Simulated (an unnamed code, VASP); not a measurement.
## Two plane-wave programs on Ni2Cl

```
Ni Cl
1.0
     3.29602    0.00000    0.00000
     0.00000    3.29602    0.00000
     0.00000    0.00000    9.47744
Ni Cl
4 2
Direct
  0.00000 0.00000 0.00000
  0.50000 0.50000 0.00000
  0.00000 0.50000 0.18795
  0.50000 0.00000 0.81205
  0.00000 0.50000 0.68861
  0.50000 0.00000 0.31139
```

Alike in both runs: task relaxation of cell and atoms; functional PBE; k mesh 12 × 12 × 4; occupations gaussian, width 0.1 eV; collinear spin.

|  | VASP | unnamed code |
| --- | --- | --- |
| version | VASP 6.6.1 | unnamed code |
| potentials or method | VASP PAW PBE potentials, release 64 (Ni, Cl) | scalar-relativistic, plane waves, PAW |
| plane-wave cutoff (eV) | 600 | 420 |
| valence electrons in the cell | 54 | 86 |

The unnamed code gave:

- gap on the k mesh at the Fermi level, each at its own relaxed structure (eV): none
- net moment per atom (μB): 0.65
- size of the moment on the site where the two differ most (μB): 0.86
- relaxed volume (Å³/atom): 17.59
- relaxed length of the cell vector where the two differ most in proportion (Å): 9.709

Q: What did VASP give for the same quantities?

A: gap on the k mesh at the Fermi level, each at its own relaxed structure (eV): none; net moment per atom (μB): 0.64; size of the moment on the site where the two differ most (μB): 0.81; relaxed volume (Å³/atom): 17.14; relaxed length of the cell vector where the two differ most in proportion (Å): 9.475.

Site moments also hang on the region over which each program counts them. A gap of «none» marks a metal or a gap that the smearing closes. VASP's potentials hold 54 valence electrons a cell and the unnamed code's 86, so a difference there can come from the potentials and not from the codes.

Run times:

|  | VASP | unnamed code |
| --- | --- | --- |
| wall time | not given | 7.5 min |
| run on | 4 cores (one MPI rank each) | 1 thread |
| processor | Intel Xeon 6975P-C (Granite Rapids) | AMD EPYC 7B13 (Zen 3) |
| launch command | `mpirun -np 4 vasp_std > vasp.out` | `dft run input.yaml --threads 1 --pin off --max-ram 2560MiB --backend cpu --events-out ev --progress --plain --runs-dir out` |

Each time is that of a single run on a shared host, so it is rough. The unnamed code's time covers its whole relaxation, of 7 steps. The unnamed code was a development build.
